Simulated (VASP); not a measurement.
Set up this calculation in VASP 6.6.1, as the native input.

| Property | Result |
| --- | --- |
| Task | single point |
| Functional | r2SCAN |
| Potentials or basis | VASP PAW PBE potentials, release 64 (Zr_sv, S) |
| Cutoff | 550 eV |
| k mesh | 16 × 16 × 16 |
| Occupations | gaussian, width 0.15 eV |
| Spin | no spin polarisation |
| Dipole correction | no |
| Further INCAR settings | ALGO = Normal; EDIFF = 1e-06; NBANDS = 16 |

Crystal: ZrS.

```xyz
2
Lattice="0.0000 2.6250 2.6250 2.6250 0.0000 2.6250 2.6250 2.6250 0.0000" Properties=species:S:1:pos:R:3 pbc="T T T"
Zr    0.0000    0.0000    0.2500
S     2.6250    2.6250    2.6250
```

This cell differs from its parent crystal: all Zr atoms moved -0.250 Å, as atom 1 towards its neighbour atom 2 (S) at 2.625 Å.

These files were run (other wordings do the same):

POSCAR

```
ZrS
1.0
    0.0000000000      2.6250000000      2.6250000000
    2.6250000000      0.0000000000      2.6250000000
    2.6250000000      2.6250000000      0.0000000000
Zr S
1 1
Direct
    0.0476190476      0.0476190476     -0.0476190476
    0.5000000000      0.5000000000      0.5000000000
```

INCAR.step1

```
SYSTEM = ZrS
PREC = Accurate
ENCUT = 550
ISMEAR = 0
SIGMA = 0.15
LREAL = .FALSE.
LASPH = .TRUE.
NELM = 120
NBANDS = 16
GGA = PE
ALGO = Normal
EDIFF = 1E-5
LWAVE = .TRUE.
LCHARG = .FALSE.
GGA_COMPAT = .FALSE.
```

INCAR.step2

```
SYSTEM = ZrS
PREC = Accurate
ENCUT = 550
EDIFF = 1E-6
ISMEAR = 0
SIGMA = 0.15
LREAL = .FALSE.
LASPH = .TRUE.
NELM = 120
ALGO = Normal
ISIF = 2
LWAVE = .FALSE.
LCHARG = .TRUE.
METAGGA = R2SCAN
LMIXTAU = .TRUE.
LELF = .TRUE.
LVHAR = .TRUE.
NBANDS = 16
ISTART = 1
GGA_COMPAT = .FALSE.
```

KPOINTS

```
Automatic mesh
0
G
  16 16 16
  0 0 0
```

Potentials or basis: VASP PAW PBE potentials, release 64 (Zr_sv, S).

Command:

```bash
$ cat potpaw_PBE.64/Zr_sv/POTCAR potpaw_PBE.64/S/POTCAR > POTCAR
$ cp INCAR.step1 INCAR
$ mpirun -np 1 vasp_std > vasp.out
$ cp INCAR.step2 INCAR
$ mpirun -np 1 vasp_std > vasp.out
```

Results of the run:

```
Pressure               : 1.8 GPa
Largest force          : 1.781 eV/Å
Band gap on the k mesh : zero (bands 9 and 10 overlap by 2.38 eV)
```

Caveat: the cell differs from its parent crystal (all Zr atoms moved -0.250 Å, as atom 1 towards its neighbour atom 2 (S) at 2.625 Å); the stress differs along the axes, from -3 to 11 GPa; the PAW data sets were made with another functional, which shifts forces and pressure a little.

Wall time 19 min on 1 thread of Oxide Virtual Turin-like Processor (shared host), peak memory 0.3 GiB.
